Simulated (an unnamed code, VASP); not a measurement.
SbSeBr3 in VASP and in the unnamed code

```xyz
5
Lattice="5.1013 0.0000 0.0000 -2.5507 4.4179 0.0000 0.0000 0.0000 7.0500" Properties=species:S:1:pos:R:3 pbc="T T T"
Sb    0.0000    0.0000    0.0000
Se    0.0000    2.9453    0.0000
Br    0.0000    0.0000    3.5250
Br    2.5507    1.4726    3.5250
Br    0.0000    2.9453    3.5250
```

Alike in both runs: functional PBE; k mesh 6 × 6 × 2; occupations gaussian, width 0.1 eV; no spin polarisation.

The unnamed code relaxed the structure, and its values are those at the end. VASP's run is a single point on that final structure, the one shown.

|  | VASP | unnamed code |
| --- | --- | --- |
| version | VASP 6.6.1 | unnamed code |
| potentials or method | VASP PAW PBE potentials, release 64 (Sb, Se, Br) | scalar-relativistic, plane waves, PAW |
| plane-wave cutoff (eV) | 520 | 420 |
| valence electrons in the cell | 32 | 52 |

|  | VASP | unnamed code | unnamed code less VASP |
| --- | --- | --- | --- |
| gap on the k mesh at the Fermi level (eV) | none | none | - |
| pressure (GPa) | 0.2 | 0.2 | +0.02 |

A gap of «none» marks a metal or a gap that the smearing closes. VASP's potentials hold 32 valence electrons a cell and the unnamed code's 52, so a difference there can come from the potentials and not from the codes.

The k mesh is coarse, so the values compare programs but aren't converged. Spin-orbit coupling is off throughout.

Time and hardware:

- unnamed code: 67 s of wall time on 1 thread of an Arm Neoverse V2, started by `dft run input.yaml --threads 1 --pin off --max-ram 2560MiB --backend cpu --events-out ev --progress --plain --runs-dir out`.

Each run was timed once on a shared host, so it is rough. The unnamed code's time covers its whole relaxation, of 10 steps. The unnamed code was a development build.
